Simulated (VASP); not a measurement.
# NbH (P3) in VASP: relaxation of cell and atoms with PBE

Aim: the relaxation of cell and atoms of NbH with PBE.

Program: VASP 6.6.1. These are calculated values, not measurements. Logs are shortened: lines on timing, memory, paths and dates and some standing lists are left out, and cuts for length are marked.

### 1 The cell of the first run

Symmetry: P3, No. 143, trigonal system. The conventional cell has a = 4.144 Å, b = 4.144 Å, c = 5.177 Å, α = 90.00°, β = 90.00°, γ = 120.00°. Within 2.0 Å of Nb (site symmetry 1) lie 1 H at 1.51 Å and 2 Nb at 1.95 Å. H (site symmetry 1) has 1 Nb at 1.51 Å and 2 H at 1.56 Å within 2.0 Å.

The cell was built from a structure type or drawn by symmetry, and may not be a known phase.

### 2 Relaxation of cell and atoms, PBE

INCAR reads:

```
PREC = Accurate ; ENCUT = 600
EDIFF = 1E-6 ; ISMEAR = 0
SIGMA = 0.1 ; LREAL = F
LASPH = T ; NELM = 100
ALGO = Normal ; ISIF = 3
LWAVE = F ; LCHARG = F
GGA = PE ; IBRION = 2
NSW = 90 ; EDIFFG = -0.04
```

KPOINTS reads:

```
regular mesh
0
Gamma
  6 6 4
```

POSCAR reads:

```
NbH
1.0
    4.1436444364      0.0000000000      0.0000000000
   -2.0718222182      3.5885013462      0.0000000000
    0.0000000000      0.0000000000      5.1767166827
Nb H
3 3
Direct
    0.2682895026      0.2745044329      0.6666666667
    0.0062149304      0.7317104974      0.6666666667
    0.7254955671      0.9937850696      0.6666666667
    0.4116370031      0.5000000000      0.9116370031
    0.0883629969      0.5883629969      0.9116370031
    0.5000000000      0.9116370031      0.9116370031
```

Potentials or basis: VASP PAW PBE potentials, release 64 (Nb_sv, H).

Launch:

```
$ cat potpaw_PBE.64/Nb_sv/POTCAR potpaw_PBE.64/H/POTCAR > POTCAR
$ mpirun -np 1 vasp_std > vasp.out
```

OUTCAR:

```text
PREC = Accurate
   ENCUT = 600
   EDIFF = 1E-6
   ISMEAR = 0
   LREAL = F
   LASPH = T
   NELM = 100
   ISIF = 3
   GGA = PE
   IBRION = 2
   NSW = 90
   EDIFFG = -0.04

 ion  position               nearest neighbor table
   1  0.268  0.275  0.667-   4 1.51   3 1.95   2 1.95   2 2.61   3 2.61   3 2.67   2 2.67
   2  0.006  0.732  0.667-   5 1.51   3 1.95   1 1.95   3 2.61   1 2.61   1 2.67   3 2.67
   3  0.725  0.994  0.667-   6 1.51   2 1.95   1 1.95   2 2.61   1 2.61   1 2.67   2 2.67
   4  0.412  0.500  0.912-   1 1.51
   5  0.088  0.588  0.912-   2 1.51
   6  0.500  0.912  0.912-   3 1.51

  LATTYP: Found a hexagonal cell.
 ALAT       =     4.1436444364
 C/A-ratio  =     1.2493148875

  Lattice vectors:

 A1 = (   4.1436444364,   0.0000000000,   0.0000000000)
 A2 = (  -2.0718222182,   3.5885013462,   0.0000000000)
 A3 = (   0.0000000000,   0.0000000000,   5.1767166827)

Analysis of symmetry for initial positions (statically):
=====================================================================
 Subroutine PRICEL returns:
 Original cell was already a primitive cell.

 Routine SETGRP: Setting up the symmetry group for a
 hexagonal supercell.

 Subroutine GETGRP returns: Found  3 space group operations
 (whereof  3 operations were pure point group operations)
 out of a pool of 24 trial point group operations.

The static configuration has the point symmetry C_3 .

Analysis of symmetry for dynamics (positions and initial velocities):
=====================================================================
 Subroutine PRICEL returns:
 Original cell was already a primitive cell.

 Routine SETGRP: Setting up the symmetry group for a
 hexagonal supercell.

 Subroutine GETGRP returns: Found  3 space group operations
 (whereof  3 operations were pure point group operations)
 out of a pool of 24 trial point group operations.

The dynamic configuration has the point symmetry C_3 .

 Subroutine INISYM returns: Found  3 space group operations
 (whereof  3 operations are pure point group operations),
 and found     1 'primitive' translations

----------------------------------------------------------------------------------------

                                     Primitive cell

  volume of cell :      76.9751

  direct lattice vectors                    reciprocal lattice vectors
     4.143644436  0.000000000  0.000000000     0.241333448  0.139333931  0.000000000
    -2.071822218  3.588501346  0.000000000     0.000000000  0.278667863  0.000000000
     0.000000000  0.000000000  5.176716683     0.000000000  0.000000000  0.193172635

  length of vectors
     4.143644436  4.143644436  5.176716683     0.278667863  0.278667863  0.193172635

  position of ions in fractional coordinates (direct lattice)
     0.268289503  0.274504433  0.666666667
     0.006214930  0.731710497  0.666666667
     0.725495567  0.993785070  0.666666667
     0.411637003  0.500000000  0.911637003
     0.088362997  0.588362997  0.911637003
     0.500000000  0.911637003  0.911637003

  ion indices of the primitive-cell ions
   primitive index   ion index
                 1           1
                 2           2
                 3           3
                 4           4
                 5           5
                 6           6

----------------------------------------------------------------------------------------

 KPOINTS: regular mesh

Automatic generation of k-mesh.
 Grid dimensions read from file:
 generate k-points for:    6    6    4

 Generating k-lattice:

  Cartesian coordinates                     Fractional coordinates (reciprocal lattice)
     0.040222241  0.023222322  0.000000000     0.166666667 -0.000000000  0.000000000
     0.000000000  0.046444644  0.000000000     0.000000000  0.166666667  0.000000000
     0.000000000  0.000000000  0.048293159     0.000000000  0.000000000  0.250000000

  Length of vectors
     0.046444644  0.046444644  0.048293159

  Shift w.r.t. Gamma in fractional coordinates (k-lattice)
     0.000000000  0.000000000  0.000000000

 Subroutine IBZKPT returns following result:
 ===========================================

 Found     30 irreducible k-points:

 Following reciprocal coordinates:
            Coordinates               Weight
  0.000000  0.000000  0.000000      1.000000
  0.166667  0.000000  0.000000      6.000000
  0.333333  0.000000  0.000000      6.000000
  0.500000  0.000000  0.000000      3.000000
  0.166667  0.166667  0.000000      6.000000
  0.333333  0.166667  0.000000      6.000000
[... 16 lines left out ...]
  0.000000  0.000000  0.500000      1.000000
  0.166667  0.000000  0.500000      6.000000
 [... further k-points ...]
   k-points           NKPTS =     30   k-points in BZ     NKDIM =     30   number of bands    NBANDS=     25
   number of dos      NEDOS =    301   number of ions     NIONS =      6
   total plane-waves  NPLWV =  54432
   dimension x,y,z NGX =    36 NGY =   36 NGZ =   42
   dimension x,y,z NGXF=    72 NGYF=   72 NGZF=   84
   ions per type =               3   3
   NGX,Y,Z   is equivalent  to a cutoff of  14.44, 14.44, 13.49 a.u.
   NGXF,Y,Z  is equivalent  to a cutoff of  28.89, 28.89, 26.98 a.u.
 SYSTEM =  unknown system
   PREC   = accura    normal or accurate (medium, high low for compatibility)
   ISTART =      0    job   : 0-new  1-cont  2-samecut
   ICHARG =      2    charge: 1-file 2-atom 10-const
   ISPIN  =      1    spin polarized calculation?
   LNONCOLLINEAR =      F non collinear calculations
   LSORBIT =      F    spin-orbit coupling
   LASPH  =      T    aspherical Exc in radial PAW
   ENCUT  =  600.0 eV  44.10 Ry    6.64 a.u.   8.28  8.28 10.34*2*pi/ulx,y,z
   NELM   =    100;   NELMIN=  2; NELMDL= -5     # of ELM steps
   EDIFF  = 0.1E-05   stopping-criterion for ELM
   LREAL  =      F    real-space projection
   EDIFFG = -.4E-01   stopping-criterion for IOM
   NSW    =     90    number of steps for IOM
   IBRION =      2    ionic relax: 0-MD 1-quasi-New 2-CG
   NFREE  =      1    steps in history (QN), initial steepest desc. (CG)
   ISIF   =      3    stress and relaxation
   ISYM   =      2    0-nonsym 1-usesym 2-fastsym
   POTIM  = 0.5000    time-step for ionic-motion
   TEBEG  =    0.0;   TEEND  =   0.0 temperature during run
   PSTRESS=    0.0 pullay stress
   NELECT =      42.0000    total number of electrons
   NUPDOWN=      -1.0000    fix difference up-down
   EMIN   =  10.00;   EMAX   =-10.00  energy-range for DOS
   EFERMI =   0.00;   METHOD = LEGACY
   ISMEAR =     0;   SIGMA  =   0.10  broadening in eV -4-tet -1-fermi 0-gaus
   EFERMI_NEDOS =   21; number of points for ismear=-14 and -15
   IALGO  =     38    algorithm
   IMIX   =      4    mixing-type and parameters
     AMIX     =   0.40;   BMIX     =  1.00
     AMIX_MAG =   1.60;   BMIX_MAG =  1.00
  volume/ion in A,a.u.               =      12.83        86.58
  Fermi-wavevector in a.u.,A,eV,Ry     =   1.337749  2.527979 24.348606  1.789572
  Thomas-Fermi vector in A             =   2.466273
   LORBIT       =      0    0 simple, 1 ext, 2 COOP (PROOUT), +10 PAW based schemes
   GGA     = PE    functional components
   LHFCALC =     F    Hartree Fock is set to
   AEXX    =    0.0000 exact exchange contribution
   IVDW    =     0    specifies the selected vdW correction
   LEPSILON=     F    determine dielectric tensor
   LRPA    =     F    only Hartree local field effects (RPA)
 conjugate gradient relaxation of ions
 non-spin polarized calculation
 Gauss-broadening in eV      SIGMA  =   0.10
  energy-cutoff  :      600.00
  volume of cell :       76.98
 maximum number of plane-waves:      2594
 NGX is ok and might be reduce to    36
   NGX = 17   NGY = 17   NGZ = 21

--------------------------------------- Ionic step        1  -------------------------------------------

 number of electron      42.0000001 magnetization

 Free energy of the ion-electron system (eV)
  ---------------------------------------------------
  ext. energy  EPLUGINS =         0.00000000
  ---------------------------------------------------
  free energy    TOTEN  =       -20.96176069 eV

  energy without entropy =      -20.95521440  energy(sigma->0) =      -20.95848755

------------------------ aborting loop because EDIFF is reached ----------------------------------------

  FORCE on cell =-STRESS in cart. coord.  units (eV):
  Direction    XX          YY          ZZ          XY          YZ          ZX
  --------------------------------------------------------------------------------------
  -------------------------------------------------------------------------------------
  Total       61.9777250     61.9777250     17.5042101     -0.0000005     -0.0000000     -0.0000000
  in kB     1290.0193389   1290.0193389    364.3368577     -0.0000098     -0.0000000     -0.0000000
  external PRESSURE =     981.4585118 kB  Pullay stress =       0.0000000 kB
[... 2145 lines left out ...]
     24      10.3455      0.00000
     25      10.6163      0.00000

 [... further k-points ...]

[... ionic steps 4 to 57 ...]

--------------------------------------- Ionic step       58  -------------------------------------------

 number of electron      42.0000001 magnetization

------------------------ aborting loop because EDIFF is reached ----------------------------------------

  FORCE on cell =-STRESS in cart. coord.  units (eV):
  Direction    XX          YY          ZZ          XY          YZ          ZX
  --------------------------------------------------------------------------------------
  -------------------------------------------------------------------------------------
  Total        0.0752692      0.0752692      0.3287641     -0.0000000      0.0000000     -0.0000000
  in kB        1.8976282      1.8976282      8.2885460     -0.0000007      0.0000000     -0.0000000
  external PRESSURE =       4.0279341 kB  Pullay stress =       0.0000000 kB
[... 65 lines left out ...]
  energy  without entropy=      -39.1034770231  energy(sigma->0) =      -39.10910875

--------------------------------------- Ionic step       60  -------------------------------------------

 number of electron      42.0000002 magnetization

 Free energy of the ion-electron system (eV)
  ---------------------------------------------------
  ext. energy  EPLUGINS =         0.00000000
  ---------------------------------------------------
  free energy    TOTEN  =       -39.11497014 eV

  energy without entropy =      -39.10371943  energy(sigma->0) =      -39.10934479

 E-fermi :  10.6471     XC(G=0): -12.1502

 val. band max:       10.6265066730   @ k =   0.5000   0.0000   0.5000
 cond. band min:      10.7422832053   @ k =   0.1667   0.0000   0.5000
 fundamental gap:      0.1157765323
 Fermi energy:        10.6470660596

 k-point     1 :       0.0000    0.0000    0.0000
  band No.  band energies     occupation
      1     -44.4913      2.00000
      2     -44.3119      2.00000
      3     -44.3119      2.00000
      4     -20.7660      2.00000
      5     -20.7660      2.00000
      6     -20.7288      2.00000
[... 696 lines left out ...]
  FREE ENERGIE OF THE ION-ELECTRON SYSTEM (eV)
  ---------------------------------------------------
  free  energy   TOTEN  =       -39.1149701438 eV

  energy  without entropy=      -39.1037194335  energy(sigma->0) =      -39.10934479

 reached required accuracy - stopping structural energy minimisation
```

Wall time 62 min (1 thread of Intel Xeon Platinum 8259CL at 2.50GHz (Skylake/Cascade Lake), shared host); peak memory 0.29 GiB.

What came out:

```yaml
Free_energy: -39.1150 eV
Relaxed_volume: 10.63 Å³/atom
Relaxed_cell: a = 5.091 Å, b = 5.091 Å, c = 2.840 Å, α = 90.00°, β = 90.00°, γ = 120.00°
Space_group_after_relaxing_to_0.1_Å: P-6m2 (No. 187)
Energy_gained_by_relaxing: 3025.5 meV/atom
Ionic_steps: 60
Pressure_after_relaxing: -0.1 GPa
Largest_force_after_relaxing: 0.027 eV/Å
Band_gap_on_the_k_mesh: zero (bands 21 and 22 overlap by 0.69 eV)
```

Forces on the atoms (eV/Å):
```
Nb   0.003 -0.002  0.010
Nb  -0.003 -0.001  0.010
Nb   0.000  0.003  0.010
H    0.025  0.000 -0.010
H   -0.013 -0.022 -0.010
H   -0.013  0.022 -0.010
```

Step by step:
| step | energy change (eV) | largest force (eV/Å) | pressure (GPa) | volume (Å³) |
| --- | --- | --- | --- | --- |
| 1 | 0.0000 | 19.7809 | 98.15 | 76.98 |
| 3 | -8.7377 | 1.4416 | -9.74 | 177.79 |
| 5 | -11.6426 | 1.6922 | 1.66 | 123.71 |
| 7 | -11.9722 | 1.0758 | -4.91 | 128.19 |
| 9 | -12.3133 | 0.8765 | -3.09 | 122.43 |
| 11 | -11.9115 | 5.1832 | 7.39 | 98.32 |
| 13 | -13.1941 | 1.0866 | -1.60 | 105.25 |
| 15 | -13.2533 | 1.2168 | 4.97 | 97.71 |
| 17 | -13.4542 | 0.6675 | 0.15 | 101.10 |
| 19 | -14.7006 | 1.5741 | -4.83 | 86.58 |
| 21 | -15.1642 | 2.1620 | -3.29 | 81.31 |
| 23 | -16.3429 | 2.1736 | 10.85 | 66.69 |
| 25 | -16.4354 | 2.2029 | 7.29 | 68.20 |
| 27 | -16.4785 | 1.8602 | 7.37 | 67.80 |
| 29 | -16.6303 | 1.6156 | 4.18 | 68.66 |
| 31 | -16.9506 | 0.9234 | -7.43 | 72.60 |
| 33 | -17.3343 | 0.9639 | -5.21 | 69.45 |
| 35 | -17.1703 | 1.3023 | 28.19 | 56.32 |
| 37 | -17.8271 | 0.8540 | 7.95 | 61.60 |
| 39 | -17.9587 | 0.4451 | 5.35 | 62.13 |
| 41 | -18.0243 | 0.2741 | -1.26 | 64.55 |
| 43 | -18.0574 | 0.2672 | 0.68 | 63.80 |
| 45 | -18.0697 | 0.2516 | 0.81 | 63.76 |
| 47 | -18.0911 | 0.3189 | -1.20 | 64.51 |
| 49 | -18.1377 | 0.1384 | 0.11 | 63.74 |
| 51 | -18.1447 | 0.0931 | 0.96 | 63.37 |
| 53 | -18.1475 | 0.0765 | -0.61 | 63.96 |
| 55 | -18.1490 | 0.0712 | -0.15 | 63.77 |
| 57 | -18.1520 | 0.0356 | 0.64 | 63.46 |
| 59 | -18.1530 | 0.0257 | -0.48 | 63.89 |
| 60 | -18.1532 | 0.0269 | -0.13 | 63.75 |

Final structure:
```
CELL_PARAMETERS angstrom
5.09113 0.00000 0.00000
-2.54556 4.40905 0.00000
0.00000 0.00000 2.84013
ATOMIC_POSITIONS crystal
Nb 0.33331 0.33315 0.53801
Nb 0.99985 0.66669 0.53801
Nb 0.66685 0.00015 0.53801
H 0.66323 0.66665 0.04030
H 0.00342 0.33677 0.04030
H 0.33335 0.99658 0.04030
```

Caveat: the volume moved by over 15 % at a fixed basis, so the end points are rough.
